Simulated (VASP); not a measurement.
A run of VASP 6.6.1 is set up as follows.

Contents of INCAR:

```
SYSTEM = W
ALGO = Normal
EDIFF = 1E-6
ENCUT = 500
GGA = PE
GGA_COMPAT = .False.
ISIF = 2
ISMEAR = -1
LASPH = .True.
LCHARG = .True.
LMAXMIX = 4
LORBIT = 11
LORBMOM = .True.
LREAL = .False.
LSORBIT = .True.
LVHAR = .True.
LWAVE = .False.
MAGMOM = 0 0 0 0 0 0
NBANDS = 40
NELM = 200
PREC = Accurate
SIGMA = 0.1
```

KPOINTS

```
k-points
0
Gamma
  9 9 9
  0 0 0
```

POSCAR

```
W
1.0
    0.0000000000      2.9160588250      2.9160588250
    2.9160588250      0.0000000000      2.9160588250
    2.9160588250      2.9160588250      0.0000000000
W
2
Direct
    0.1250000000      0.1250000000      0.1250000000
    0.8750000000      0.8750000000      0.8750000000
```

Potentials or basis: VASP PAW PBE potentials, release 64 (W_sv).

Launch:

```bash
$ cat potpaw_PBE.64/W_sv/POTCAR > POTCAR
$ mpirun -np 1 vasp_ncl > vasp.out
```

Question: What does it give for the pressure?

Answer: 0.6 GPa.

Question: Estimate the net moment.

Answer: 0.00 μB per cell.

Moments on the atoms (μB; x, y, z):
```
W   0.00 0.00 0.00
W   0.00 0.00 0.00
```

Time and hardware: the PBE single point with spin-orbit coupling behind this (2 atoms in its input) needed 2.1 min on one MPI rank of Intel Xeon Platinum 8488C (Sapphire Rapids). The host was shared with other jobs, which can slow a run.
